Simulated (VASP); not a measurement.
# B16As15H (a cell with a defect) in VASP: electric field gradients with HSE06

Aim: the electric field gradients of B16As15H (a cell with a defect) with HSE06.

All numbers are computed with VASP 6.6.1; they aren't measurements. Logs are shortened: lines on timing, memory, paths and dates and some standing lists are left out, and cuts for length are marked.

## (1) The cell of the first run

The cell holds a defect, 32 atoms: a = 8.330 Å, b = 8.330 Å, c = 8.330 Å, α = 109.47°, β = 109.47°, γ = 109.47°.

## (2) Electric field gradients, HSE06, collinear spin

File POSCAR:

```
B16As15H
1.0
   -4.8093417967      4.8093417967     -4.8093417967
    4.8093417967      4.8093417967      4.8093417967
    4.8093417967     -4.8093417967     -4.8093417967
B As H
16 15 1
Direct
    0.0013717121      0.0013118085      0.7502581282
   -0.0000794669      0.2521270508      0.5003792905
    0.0004588156      0.5024865884      0.2505977721
    0.0189039824      0.7744334191      0.0222294360
    0.2512108184      0.0030931259      0.5020834145
    0.2502584448      0.2545142885      0.2499605681
    0.2497343338      0.5019866742      0.0000763062
    0.2484396221      0.7539127837      0.7502398054
    0.5000864488      0.0020945789      0.2498819672
    0.4993146316      0.2512256819     -0.0016286733
    0.4842703905      0.5061035637      0.7502820082
    0.4990150230      0.7519376963      0.4990419083
    0.7502082103      0.0032241316      0.0013497102
    0.7514627499      0.2424169423      0.7501153845
    0.7469722043      0.5024654280      0.4781064027
    0.7505357936      0.7548273923      0.2505119395
   -0.0000364005      0.0018954894      0.0006934810
    0.0008478854      0.2491703117      0.7502115108
   -0.0024137125      0.5027380502      0.5017150901
    0.0002091679      0.7535201498      0.2505067920
    0.2500905502      0.0027280142      0.7502207199
    0.2539869950      0.2546420389      0.5013301307
    0.2501325565      0.5031940720      0.2502442371
    0.2460488199      0.7512462402     -0.0012570314
    0.5002885570      0.0009976547      0.5001748595
    0.4999441163      0.2532341834      0.2499730241
    0.5028643440      0.5035672570     -0.0008123561
    0.4998246326      0.7531025645      0.7502379019
    0.7501138105      0.0032116889      0.2501530845
    0.7503312674      0.2511698404      0.0002102598
    0.7495264699      0.7514550103      0.4997735326
    0.7551179714      0.3859122927      0.7497146834
```

File INCAR.step1:

```
PREC = Accurate ; ENCUT = 420
ISMEAR = -1 ; SIGMA = 0.01
LREAL = False ; LASPH = True
NELM = 200 ; ALGO = Normal
ISIF = 2 ; LWAVE = True
LCHARG = False ; ISPIN = 2
MAGMOM = 0 -0.02 0.03 0.35 0.03 0.03 -0.02 -0.02 0.03 0.03 -0.3 0.01 0.01 0 0.35 0.03 -0.01 0 -0.01 -0.01 0 0.01 0 -0.01 0 -0.01 0.01 0 0 0 -0.01 0 ; LORBIT = 11
NUPDOWN = 1.0 ; GGA = PE
EDIFF = 1E-5 ; NELECT = 125.0
NBANDS = 88 ; GGA_COMPAT = False
```

File INCAR.step2:

```
PREC = Accurate ; ENCUT = 420
EDIFF = 1E-8 ; ISMEAR = -1
SIGMA = 0.01 ; LREAL = False
LASPH = True ; NELM = 200
ALGO = Normal ; ISIF = 2
LWAVE = False ; LCHARG = False
ISPIN = 2 ; MAGMOM = 0 -0.02 0.03 0.35 0.03 0.03 -0.02 -0.02 0.03 0.03 -0.3 0.01 0.01 0 0.35 0.03 -0.01 0 -0.01 -0.01 0 0.01 0 -0.01 0 -0.01 0.01 0 0 0 -0.01 0
LORBIT = 11 ; NUPDOWN = 1.0
GGA = PE ; LHFCALC = True
HFSCREEN = 0.2079 ; PRECFOCK = Fast
LEFG = True ; ISTART = 1
NELECT = 125.0 ; NBANDS = 88
GGA_COMPAT = False
```

File KPOINTS:

```
Automatic mesh
0
Gamma
  1 1 1
  0.25 0.25 0.25
```

Potentials or basis: VASP PAW PBE potentials, release 64 (B, As, H).

Started as:

```
$ cat potpaw_PBE.64/B/POTCAR potpaw_PBE.64/As/POTCAR potpaw_PBE.64/H/POTCAR > POTCAR
$ cp INCAR.step1 INCAR
$ mpirun -np 1 vasp_std > vasp.out
$ cp INCAR.step2 INCAR
$ mpirun -np 1 vasp_std > vasp.out
```

OUTCAR:

```text
PREC = Accurate
   ENCUT = 420
   EDIFF = 1E-8
   ISMEAR = -1
   LREAL = False
   LASPH = True
   NELM = 200
   ISIF = 2
   ISPIN = 2
   LORBIT = 11
   NUPDOWN = 1.0
   GGA = PE
   LHFCALC = True
   HFSCREEN = 0.2079
   PRECFOCK = Fast
   ISTART = 1
   NELECT = 125.0

 ion  position               nearest neighbor table
   1  0.001  0.001  0.750-  18 2.07  21 2.07  17 2.09  31 2.09
   2  1.000  0.252  0.500-  29 2.08  18 2.09  19 2.09  22 2.11
   3  0.000  0.502  0.251-  23 2.08  30 2.09  20 2.09  19 2.10
   4  0.019  0.774  0.022-  17 2.01  20 2.02  24 2.03
   5  0.251  0.003  0.502-  21 2.07  25 2.09  20 2.09  22 2.09
   6  0.250  0.255  0.250-  23 2.07  22 2.08  26 2.08  17 2.09
   7  0.250  0.502  0.000-  23 2.08  18 2.09  24 2.09  27 2.11
   8  0.248  0.754  0.750-  21 2.07  19 2.08  24 2.08  28 2.10
   9  0.500  0.002  0.250-  29 2.08  25 2.09  26 2.09  24 2.10
  10  0.499  0.251  0.998-  21 2.07  30 2.09  26 2.09  27 2.09
  11  0.484  0.506  0.750-  28 2.02  27 2.03  22 2.04
  12  0.499  0.752  0.499-  25 2.07  23 2.07  31 2.09  28 2.09
  13  0.750  0.003  0.001-  30 2.07  29 2.07  17 2.09  28 2.09
  14  0.751  0.242  0.750-  32 1.19  18 2.06  25 2.06  30 2.06
  15  0.747  0.502  0.478-  31 2.01  26 2.02  19 2.03
  16  0.751  0.755  0.251-  29 2.07  27 2.08  20 2.08  31 2.09
  17  1.000  0.002  0.001-   4 2.01  13 2.09   1 2.09   6 2.09
  18  0.001  0.249  0.750-  14 2.06   1 2.07   2 2.09   7 2.09
  19  0.998  0.503  0.502-  15 2.03   8 2.08   2 2.09   3 2.10
  20  0.000  0.754  0.251-   4 2.02  16 2.08   5 2.09   3 2.09
  21  0.250  0.003  0.750-   1 2.07   8 2.07  10 2.07   5 2.07
[... 8 lines left out ...]
  30  0.750  0.251  0.000-  14 2.06  13 2.07  10 2.09   3 2.09
  31  0.750  0.751  0.500-  15 2.01  12 2.09   1 2.09  16 2.09
  32  0.755  0.386  0.750-  14 1.19

  LATTYP: Found a body centered cubic cell.
 ALAT       =     9.6186835934

  Lattice vectors:

 A1 = (  -4.8093417967,   4.8093417967,  -4.8093417967)
 A2 = (   4.8093417967,   4.8093417967,   4.8093417967)
 A3 = (   4.8093417967,  -4.8093417967,  -4.8093417967)

Analysis of symmetry for initial positions (statically):
=====================================================================
 Subroutine PRICEL returns:
 Original cell was already a primitive cell.

 Routine SETGRP: Setting up the symmetry group for a
 body centered cubic supercell.

 Subroutine GETGRP returns: Found  1 space group operations
 (whereof  1 operations were pure point group operations)
 out of a pool of 48 trial point group operations.

The static configuration has the point symmetry C_1 .
[... 407 lines left out ...]
      3.60796     -3.59534     -3.60854        -0.007327     -0.015855     -0.004309
     -1.18990      3.61503     -6.00289        -0.037087      0.009301     -0.017123
      3.61963      1.21363      1.20921         0.005700     -0.005635     -0.014280
      3.74051      3.70852      3.52669         0.026520      0.062972     -0.090050
      1.22141     -1.19166     -3.60797        -0.014758     -0.014012      0.007663
      1.22261      1.22548     -1.18168        -0.009437     -0.004095      0.001601
[... 24 lines left out ...]
      2.41286      4.81515     -2.39431         0.022515      0.055694      0.058928
      1.83000      1.88197     -5.38127         0.008491     -0.026805     -0.000391
 -----------------------------------------------------------------------------------
    total drift:                                0.000973      0.000158     -0.000164

  FREE ENERGIE OF THE ION-ELECTRON SYSTEM (eV)
  ---------------------------------------------------
  free  energy   TOTEN  =      -198.2821080474 eV

  energy  without entropy=     -198.2821080474  energy(sigma->0) =     -198.28210805

 Electric field gradients (V/A^2)
---------------------------------------------------------------------
 ion       V_xx      V_yy      V_zz      V_xy      V_xz      V_yz
---------------------------------------------------------------------
   1       0.201    -0.403     0.202    -0.528    -0.886    -0.537
   2      -1.158     0.626     0.532    -0.247     0.430    -0.967
   3       0.631     0.642    -1.273    -0.720     0.309     0.030
   4      -0.525     0.352     0.173    -0.060    -0.259    -1.508
   5       0.298    -0.692     0.393     0.054     0.183     0.352
   6       0.401     0.490    -0.891    -0.228    -0.090     0.002
[... 24 lines left out ...]
  31      -9.967     5.325     4.642   -20.415   -21.469    -8.205
  32      -0.440     0.776    -0.336     9.781     9.413     9.837
---------------------------------------------------------------------

 Electric field gradients after diagonalization (V/A^2)
 (convention: |V_zz| > |V_xx| > |V_yy|)
----------------------------------------------------------------------
 ion       V_xx      V_yy      V_zz     asymmetry (V_yy - V_xx)/ V_zz
----------------------------------------------------------------------
   1       1.087     0.222    -1.310       0.661
   2      -1.261    -0.367     1.629       0.549
   3      -1.333    -0.038     1.372       0.944
   4      -1.315    -0.466     1.781       0.477
   5       0.613     0.183    -0.796       0.541
   6       0.680     0.217    -0.897       0.516
[... 24 lines left out ...]
  31      23.219    13.195   -36.414       0.275
  32      -9.801    -9.572    19.373       0.012
----------------------------------------------------------------------

           NMR quadrupolar parameters

 Cq : quadrupolar parameter    Cq=e*Q*V_zz/h
 eta: asymmetry parameters     (V_yy - V_xx)/ V_zz
 Q  : nuclear electric quadrupole moment in mb (millibarn)
----------------------------------------------------------------------
 ion       Cq(MHz)       eta       Q (mb)
----------------------------------------------------------------------
   1      -0.003       0.661       1.000
   2       0.004       0.549       1.000
   3       0.003       0.944       1.000
   4       0.004       0.477       1.000
   5      -0.002       0.541       1.000
   6      -0.002       0.516       1.000
[... 24 lines left out ...]
  31      -0.088       0.275       1.000
  32       0.047       0.012       1.000
----------------------------------------------------------------------

 total charge

# of ion       s       p       d       tot
------------------------------------------
    1        0.646   1.179   0.000   1.825
    2        0.648   1.154   0.000   1.803
    3        0.648   1.157   0.000   1.805
    4        0.660   1.144   0.000   1.804
    5        0.647   1.167   0.000   1.814
    6        0.649   1.169   0.000   1.819
[... 24 lines left out ...]
   31        1.179   1.709   0.096   2.984
   32        0.614   0.027   0.000   0.641
--------------------------------------------------
tot         28.752  44.321   1.393  74.466

 magnetization (x)

# of ion       s       p       d       tot
------------------------------------------
    1        0.001   0.002   0.000   0.003
    2       -0.004  -0.013   0.000  -0.016
    3        0.006   0.020   0.000   0.026
    4        0.049   0.287   0.000   0.336
    5        0.006   0.022   0.000   0.028
    6        0.006   0.021   0.000   0.027
[... 24 lines left out ...]
   31       -0.003  -0.015   0.011  -0.007
   32        0.002   0.001   0.000   0.003
--------------------------------------------------
tot          0.074   0.389   0.042   0.505
```

OUTCAR.step1:

```text
PREC = Accurate
   ENCUT = 420
   ISMEAR = -1
   LREAL = False
   LASPH = True
   NELM = 200
   ISIF = 2
   ISPIN = 2
[... 537 lines left out ...]
   32        0.613   0.027   0.000   0.640
--------------------------------------------------
tot         28.542  43.941   1.326  73.809

 magnetization (x)

# of ion       s       p       d       tot
------------------------------------------
    1        0.001   0.002   0.000   0.002
    2       -0.002  -0.009   0.000  -0.011
    3        0.005   0.019   0.000   0.024
    4        0.040   0.248   0.000   0.288
    5        0.005   0.022   0.000   0.027
    6        0.006   0.019   0.000   0.025
[... 24 lines left out ...]
   31       -0.002  -0.011   0.010  -0.003
   32        0.001   0.001   0.000   0.002
--------------------------------------------------
tot          0.074   0.396   0.042   0.512
```

OSZICAR.step1:

```text
N       E                     dE             d eps       ncg     rms          rms(c)
DAV:   1     0.383907671778E+03    0.38391E+03   -0.45787E+04   352   0.104E+03
DAV:   2    -0.143141626666E+03   -0.52705E+03   -0.49568E+03   432   0.191E+02
DAV:   3    -0.178985491705E+03   -0.35844E+02   -0.35275E+02   424   0.489E+01
DAV:   4    -0.179689483846E+03   -0.70399E+00   -0.69966E+00   432   0.672E+00
DAV:   5    -0.179711675082E+03   -0.22191E-01   -0.22157E-01   440   0.100E+00    0.195E+01
DAV:   6    -0.170274998991E+03    0.94367E+01   -0.21291E+01   392   0.106E+01    0.990E+00
DAV:   7    -0.169319360726E+03    0.95564E+00   -0.52112E+00   432   0.531E+00    0.372E+00
DAV:   8    -0.169224291980E+03    0.95069E-01   -0.47792E-01   416   0.191E+00    0.153E+00
DAV:   9    -0.169226410064E+03   -0.21181E-02   -0.11424E-01   408   0.921E-01    0.483E-01
DAV:  10    -0.169227565719E+03   -0.11557E-02   -0.10507E-02   424   0.297E-01    0.254E-01
DAV:  11    -0.169228989801E+03   -0.14241E-02   -0.27097E-03   400   0.149E-01    0.114E-01
DAV:  12    -0.169229664219E+03   -0.67442E-03   -0.76930E-04   408   0.806E-02    0.463E-02
DAV:  13    -0.169229769514E+03   -0.10530E-03   -0.16671E-04   408   0.378E-02    0.217E-02
DAV:  14    -0.169229786699E+03   -0.17185E-04   -0.16973E-05   304   0.144E-02    0.113E-02
DAV:  15    -0.169229793856E+03   -0.71566E-05   -0.11926E-05   288   0.110E-02
   1 F= -.16922979E+03 E0= -.16922979E+03  d E =-.110560E-10  mag=     1.0000
```

It took 30 min on 1 thread of Oxide Virtual Turin-like, shared host; peak memory 0.69 GiB.

What came out:

```
Free energy                                           : -198.2821 eV
Largest force                                         : 0.127 eV/Å
Net moment                                            : 1.00 μB per cell
Site moments                                          : B +0.00, -0.02, +0.03, +0.34, -0.29, +0.01 (each value once); As -0.01, +0.01, +0.00 (each value once); H +0.00 μB
Largest electric field gradient by atom               : B -1.3, +1.6, +1.4, +1.8, -0.8, -0.9, +6.3, -1.4, -18.6 (each value once); As -36.4, -34.7, -30.2, -33.7, -7.7, -27.5, +14.6, -33.3, -32.1, -33.1 (each value once); H +19.4 V/Å²
Valence electrons inside the program's atomic spheres : B 1.82, 1.80, 1.81, 1.78, 1.94 (each value once); As 2.98, 2.97, 2.99 (each value once); H 0.64
```

Forces in eV/Å, atoms in the order of the input:
```
B   -0.007 -0.016 -0.004
B   -0.037  0.009 -0.017
B    0.006 -0.006 -0.014
B    0.027  0.063 -0.090
B   -0.015 -0.014  0.008
B   -0.009 -0.004  0.002
B   -0.019  0.008 -0.037
B   -0.016  0.016 -0.015
B   -0.016 -0.005  0.009
B    0.008 -0.011 -0.015
B    0.033 -0.086  0.034
B   -0.009 -0.015 -0.007
B   -0.007 -0.017 -0.011
B   -0.024 -0.020 -0.025
B   -0.089  0.059  0.026
B    0.001 -0.004 -0.009
As   0.058  0.056  0.022
As   0.003  0.001  0.002
As  -0.082  0.079  0.007
As   0.060 -0.006 -0.060
As  -0.005  0.002 -0.005
As   0.060 -0.075  0.083
As  -0.005 -0.008  0.003
As   0.007  0.079 -0.081
As  -0.012 -0.004 -0.011
As  -0.061 -0.004  0.061
As   0.081 -0.075  0.060
As   0.046 -0.019  0.047
As   0.004 -0.009 -0.007
As  -0.012 -0.005 -0.012
As   0.023  0.056  0.059
H    0.008 -0.027  0.000
```

Electric field gradients, principal values (V/Å²):
```csv
atom,least,middle,greatest (by size)
1 B,0.222,1.087,-1.310
2 B,-0.367,-1.261,1.629
3 B,-0.038,-1.333,1.372
4 B,-0.466,-1.315,1.781
5 B,0.183,0.613,-0.796
6 B,0.217,0.680,-0.897
7 B,-0.367,-1.258,1.625
8 B,0.062,0.881,-0.943
9 B,-0.041,-1.337,1.378
10 B,0.178,0.617,-0.795
11 B,-2.474,-3.868,6.342
12 B,0.086,1.343,-1.429
13 B,0.100,1.335,-1.436
14 B,9.308,9.340,-18.649
15 B,-0.458,-1.309,1.768
16 B,0.218,0.681,-0.900
17 As,13.152,23.231,-36.383
18 As,14.667,20.070,-34.737
19 As,6.424,23.820,-30.244
20 As,11.229,22.440,-33.669
21 As,3.344,4.310,-7.655
22 As,1.313,26.165,-27.478
23 As,-2.107,-12.493,14.601
24 As,6.388,23.799,-30.187
25 As,14.317,18.948,-33.265
26 As,11.213,22.452,-33.666
27 As,1.350,26.135,-27.484
28 As,7.664,24.425,-32.089
29 As,-2.087,-12.533,14.620
30 As,14.314,18.783,-33.097
31 As,13.195,23.219,-36.414
32 H,-9.572,-9.801,19.373
```

Caveat: the k points lie up to 0.92 Å⁻¹ apart, too coarse for converged energies, forces and pressures; the cell carries a net charge on a neutralising background, which shifts energy and pressure; without QUAD_EFG the Cq values of the log hold for a quadrupole moment of 1 mb, not for the nuclei; the PAW data sets were made with another functional, which shifts forces and pressure a little; the total moment is fixed, so each spin has its own Fermi level and the state may be an excited one.
